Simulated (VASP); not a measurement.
A run of VASP 6.6.1:

Contents of INCAR:

```
SYSTEM = ZnSi10N16
PREC = Accurate ; ENCUT = 520
EDIFF = 1E-6 ; ISMEAR = -1
SIGMA = 0.01 ; LREAL = .FALSE.
LASPH = .TRUE. ; NELM = 120
ALGO = Normal ; ISIF = 2
LWAVE = .FALSE. ; LCHARG = .FALSE.
GGA = CA ; NELECT = 136.0
NBANDS = 85 ; GGA_COMPAT = .FALSE.
```

File KPOINTS:

```
Automatic mesh
0
Gamma
  1 1 1
  0.25 0.25 0.25
```

The input POSCAR:

```
ZnSi10N16
1.0
    7.6633883300      0.0000000000      0.0000000000
   -3.8316941700      6.6366889800      0.0000000000
    0.0000000000      0.0000000000      5.8522780000
Si Zn N
10 1 16
Direct
    0.2299370100      0.8329681100      0.3779934600
    0.8290320800      0.5934960000      0.1274179400
    0.1787339700      0.4103158800      0.3702404500
    0.5830591500      0.7547496600      0.3749235300
    0.7715262900      0.1744480200      0.1261543200
    0.2322308100      0.8299182600      0.8673494800
    0.8197666500      0.5853451400      0.6289279900
    0.1765759700      0.4013177000      0.8599546700
    0.5905002000      0.7658244800      0.8727692900
    0.7587070300      0.1775634000      0.6233024400
    0.4065846700      0.2353200000      0.1329691300
    0.3286735100      0.6699116200      0.3663218000
    0.6935333800      0.3415865400      0.1420651700
    0.9657350300      0.6787476100      0.3782227900
    0.2936028300      0.9480776100      0.1223394400
    0.6724309900      0.7021655000      0.1216757400
    0.3586042100      0.3505706200      0.3918723500
    0.0338566800      0.3283061000      0.1159819000
    0.7026879200      0.0231331400      0.3733557600
    0.3323939200      0.6624584300      0.8679420200
    0.6796482200      0.3394057500      0.6438086700
    0.9679874500      0.6768863500      0.8768075100
    0.2993887200      0.9548674700      0.6232963400
    0.6770764900      0.7091983100      0.6265190200
    0.3058008900      0.2806123100      0.8588560200
    0.0262332800      0.3287661300      0.6126837800
    0.7039887700      0.0277101000      0.8752187400
```

Potentials or basis: VASP PAW LDA potentials, release 64 (Si, Zn, N).

Launch:

```console
$ cat potpaw_LDA.64/Si/POTCAR potpaw_LDA.64/Zn/POTCAR potpaw_LDA.64/N/POTCAR > POTCAR
$ mpirun -np 1 vasp_std > vasp.out
```

Hardware: 1 thread of Intel(R) Xeon(R) Processor (Emerald Rapids) (shared host).

Problem. Estimate the wall time of this run.

Solution. Wall time 7.5 min on 1 thread of Intel(R) Xeon(R) Processor (Emerald Rapids) (shared host), peak memory 0.38 GiB. Counts: scf iterations 18, k points 6.
